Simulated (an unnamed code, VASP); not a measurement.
Two plane-wave programs on V2O5

File INCAR:

```
SYSTEM = V2O5
ALGO = Normal
EDIFF = 1E-6
EDIFFG = -0.01
ENCUT = 600
GGA = PE
IBRION = 2
ISIF = 3
ISMEAR = 0
LASPH = .True.
LCHARG = .False.
LREAL = .False.
LWAVE = .False.
NELM = 100
NSW = 100
PREC = Accurate
SIGMA = 0.02
```

KPOINTS

```
k-points
0
Gamma
  6 6 6
  0 0 0
```

POSCAR

```
V2O5
1.0
    5.9084696056      0.0000000000      0.0000000000
   -2.9542348028      5.1168847760      0.0000000000
    0.0000000000      0.0000000000      4.7133684144
V O
2 5
Direct
    0.3333333333      0.6666666667      0.5715564076
    0.6666666667      0.3333333333      0.5715564076
    0.3333333333      0.6666666667      0.9084718720
    0.0000000000      0.5000000000      0.4611553594
    0.5000000000      0.5000000000      0.4611553594
    0.5000000000      0.0000000000      0.4611553594
    0.6666666667      0.3333333333      0.9084718720
```

Input for the unnamed code:

```yaml
crystal:
  lattice:
    - [5.9084696056, 0.0, 0.0]
    - [-2.9542348028, 5.116884776, 0.0]
    - [0.0, 0.0, 4.7133684144]
  atoms:
    - { symbol: V, position: [0.3333333333, 0.6666666667, 0.5715564076] }
    - { symbol: V, position: [0.6666666667, 0.3333333333, 0.5715564076] }
    - { symbol: O, position: [0.3333333333, 0.6666666667, 0.908471872] }
    - { symbol: O, position: [0.0, 0.5, 0.4611553594] }
    - { symbol: O, position: [0.5, 0.5, 0.4611553594] }
    - { symbol: O, position: [0.5, 0.0, 0.4611553594] }
    - { symbol: O, position: [0.6666666667, 0.3333333333, 0.908471872] }
basis:
  ecutwfc: 420
kpoints:
  mp_grid: { grid: [6, 6, 6] }
hamiltonian:
  xc: pbe
scf:
  occupations: { method: gaussian, width: 0.02 }
output:
  forces: true
  stress: true
  eigenvalues: true
relax:
  adjacent_minimum: "off"
  f_tol: 0.01
  max_steps: 80
  cell: { stress_tol: 0.05 }
```

Alike in both runs: task relaxation of cell and atoms; functional PBE; k mesh 6 × 6 × 6; occupations gaussian, width 0.02 eV; no spin polarisation.

```csv
,VASP,unnamed code
version,VASP 6.6.1,unnamed code
potentials or method,"VASP PAW PBE potentials, release 64 (V_sv, O)","scalar-relativistic, plane waves, PAW"
plane-wave cutoff (eV),600,420
valence electrons in the cell,56,56
```

|  | VASP | unnamed code | unnamed code less VASP |
| --- | --- | --- | --- |
| gap on the k mesh at the Fermi level, each at its own relaxed structure (eV) | 2.66 | 2.79 | +0.134 |
| relaxed volume (Å³/atom) | 20.44 | 20.91 | +0.477 |
| relaxed length of the cell vector where the two differ most in proportion (Å) | 4.722 | 4.856 | +0.1339 |

How long it took:

- unnamed code: 193 s of wall time on 1 thread of an Arm Neoverse V1, started by `dft run input.yaml --threads 1 --pin off --max-ram 2560MiB --backend cpu --events-out ev --progress --plain --runs-dir out`.

Each time is that of a single run on a host shared with other jobs, which can slow it. The unnamed code's time covers its whole relaxation, of 14 steps. The unnamed code was a development build. These times show the scale of the cost.
